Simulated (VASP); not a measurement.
## YbH3: relaxation of cell and atoms with PBEsol

YbH3:

```
Yb H
1.0
     3.58000    0.00000    0.00000
     0.00000    3.58000    0.00000
     0.00000    0.00000    3.58000
Yb H
1 3
Direct
  0.00000 0.00000 0.00000
  0.50000 0.00000 0.00000
  0.00000 0.00000 0.50000
  0.00000 0.50000 0.00000
```

- Program: VASP 6.6.1
- Task: relaxation of cell and atoms
- Functional: PBEsol
- Potentials or basis: VASP PAW PBE potentials, release 64 (Yb, H)
- Cutoff: 600 eV
- k mesh: 6 × 6 × 6
- Occupations: fermi-dirac, width 0.05 eV
- Spin: no spin polarisation
- Target pressure: 10 GPa
- Dipole correction: no
- Further INCAR settings: ALGO = Normal; EDIFF = 1e-07; IBRION = 2; EDIFFG = -0.02; NSW = 80; ISIF = 3

- Relaxed volume: 14.17 Å³/atom
- Relaxed cell: a = 3.842 Å, b = 3.842 Å, c = 3.842 Å, α = 90.00°, β = 90.00°, γ = 90.00°
- Space group after relaxing (to 0.1 Å): Pm-3m (No. 221)
- Energy change on relaxing (the run minimises the enthalpy): -300.6 meV/atom
- Ionic steps: 4
- Pressure after relaxing: 10.0 GPa
- Band gap on the k mesh: zero (an odd number of electrons rules out a gap without spin polarisation)

The path:
| step | energy change (eV) | largest force (eV/Å) | pressure (GPa) | volume (Å³) |
| --- | --- | --- | --- | --- |
| 1 | 0.0000 | 0.0000 | 27.75 | 45.88 |
| 2 | -1.0747 | 0.0000 | 12.20 | 54.85 |
| 3 | -1.2172 | 0.0000 | 9.73 | 56.94 |
| 4 | -1.2024 | 0.0000 | 10.02 | 56.70 |

Final structure:
```yaml
crystal:
  lattice:
    - [3.84169, 0.00000, 0.00000]
    - [0.00000, 3.84169, 0.00000]
    - [0.00000, 0.00000, 3.84169]
  atoms:
    - { symbol: Yb, position: [0.00000, 0.00000, 0.00000] }
    - { symbol: H, position: [0.50000, 0.00000, 0.00000] }
    - { symbol: H, position: [0.00000, 0.00000, 0.50000] }
    - { symbol: H, position: [0.00000, 0.50000, 0.00000] }
```

Levels at points of the mesh, in eV from the Fermi level:
| k point | band 12 | band 13 | band 14 | band 15 | band 16 | band 17 |
| --- | --- | --- | --- | --- | --- | --- |
| (0.00, 0.00, 0.00) | -0.35 | -0.35 | -0.23 | 6.97 | 6.97 | 6.97 |
| (0.50, 0.00, 0.00) | -0.33 | -0.24 | -0.23 | 5.05 | 5.05 | 6.51 |
| (0.50, 0.50, 0.00) | -0.25 | 0.22 | 0.22 | 1.77 | 5.41 | 5.41 |
| (0.50, 0.50, 0.50) | 0.63 | 0.63 | 0.63 | 2.57 | 2.57 | 2.57 |

Wall time 4.2 min on 1 thread of Intel Xeon 8481C (shared host), peak memory 0.2 GiB.

Caveat: the cell is relaxed towards a set pressure, so the run minimises the enthalpy, not the energy; the volume moved by over 15 % at a fixed basis, so the end points are rough; the PAW data sets were made with another functional, which shifts forces and pressure a little; spin-orbit coupling is left out, which moves the levels of the heavy elements; an odd number of electrons without spin polarisation forces a metal; a magnetic or distorted state may lie lower. Spin polarisation is off, so any magnetic state and its effect on volume and gap are missing.
